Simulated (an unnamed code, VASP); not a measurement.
## Two plane-wave programs on EuZn3

```
Eu Zn
1.0
     4.47331    0.00000    0.00000
     0.00000    4.47331    0.00000
     0.00000    0.00000    4.47331
Eu Zn
1 3
Direct
  0.00000 0.00000 0.00000
  0.00000 0.50000 0.50000
  0.50000 0.50000 0.00000
  0.50000 0.00000 0.50000
```

Alike in both runs: task single point; functional PBE; k mesh 6 × 6 × 6; occupations gaussian, width 0.05 eV; collinear spin; Hubbard terms Eu f U = 6.0 eV.

|  | VASP | unnamed code |
| --- | --- | --- |
| version | VASP 6.6.1 | unnamed code |
| potentials or method | VASP PAW PBE potentials, release 64 (Eu, Zn) | scalar-relativistic, plane waves, PAW |
| plane-wave cutoff (eV) | 520 | 420 |
| valence electrons in the cell | 53 | 53 |

The unnamed code gave:

| Property | Result |
| --- | --- |
| gap on the k mesh at the Fermi level (eV) | none |
| pressure (GPa) | 0.0 |
| net moment per atom (μB) | 1.89 |
| size of the moment on the site where the two differ most (μB) | 6.95 |

Q: What did VASP give for the same quantities?

A: gap on the k mesh at the Fermi level (eV): none; pressure (GPa): 0.3; net moment per atom (μB): 1.89; size of the moment on the site where the two differ most (μB): 6.77.

Site moments also hang on the region over which each program counts them. The programs project onto different local orbitals, so the same U acts differently, and such runs can settle in different states. A gap of «none» marks a metal or a gap that the smearing closes. The unnamed code's warnings: filled band counts differ across k points.

Spin-orbit coupling is off throughout.

How long it took:

- unnamed code: 8.3 s of wall time on 2 threads of an Arm Neoverse V2, started by `dft run input.yaml --threads 2 --pin off --max-ram 2662MiB --backend cpu --events-out ev --progress --plain --runs-dir out`.

Each time is that of a single run on a shared host, so it is rough. A run may also have computed things that aren't shown. The unnamed code was a development build. These times show the scale of the cost.
